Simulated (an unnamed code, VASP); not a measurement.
## One calculation of Na4AgS3, two programs

```xyz
8
Lattice="-4.0648 4.0648 3.1851 4.0648 -4.0648 3.1851 4.0648 4.0648 -3.1851" Properties=species:S:1:pos:R:3 pbc="T T T"
Na    1.9420    4.0648    0.0000
Na    2.1228    0.0000    3.1851
Na    4.0648    1.9420    0.0000
Na    0.0000    2.1228    3.1851
Ag    0.0000    0.0000    0.0000
S     0.0000    4.0648    1.5925
S     4.0648    0.0000    1.5925
S     0.0000    0.0000    3.1851
```

Alike in both runs: task relaxation of cell and atoms; functional PBE; k mesh 3 × 3 × 3; occupations gaussian, width 0.15 eV; no spin polarisation.

|  | VASP | unnamed code |
| --- | --- | --- |
| version | VASP 6.6.1 | unnamed code |
| potentials or method | VASP PAW PBE potentials, release 64 (Na_pv, Ag, S), cutoff 600 eV | scalar-relativistic, plane waves, PAW |
| valence electrons in the cell | 57 | 73 |

```tsv
	VASP	unnamed code	unnamed code less VASP
gap on the k mesh at the Fermi level, each at its own relaxed structure (eV)	none	none	-
relaxed volume (Å³/atom)	33.36	33.54	+0.174
relaxed length of the cell vector where the two differ most in proportion (Å)	7.640	7.659	+0.0192
```

A gap of «none» marks a metal or a gap that the smearing closes. VASP's potentials hold 57 valence electrons a cell and the unnamed code's 73, so a difference there can come from the potentials and not from the codes.

The k mesh is coarse, so the values compare programs but aren't converged. Noted on VASP's run: the volume moved by over 15 %.

Time and hardware:

|  | VASP | unnamed code |
| --- | --- | --- |
| wall time | not given | 100 s |
| run on | 1 core | 1 thread |
| processor | Intel Xeon Platinum 8259CL (Skylake/Cascade Lake) | Arm Neoverse N1 |
| launch command | `mpirun -np 1 vasp_std > vasp.out` | `dft run input.yaml --threads 1 --pin off --max-ram 2560MiB --backend cpu --events-out ev --progress --plain --runs-dir out` |

Each run was timed once on a shared host, so it is rough. The unnamed code's time covers its whole relaxation, of 11 steps. The unnamed code was a development build.
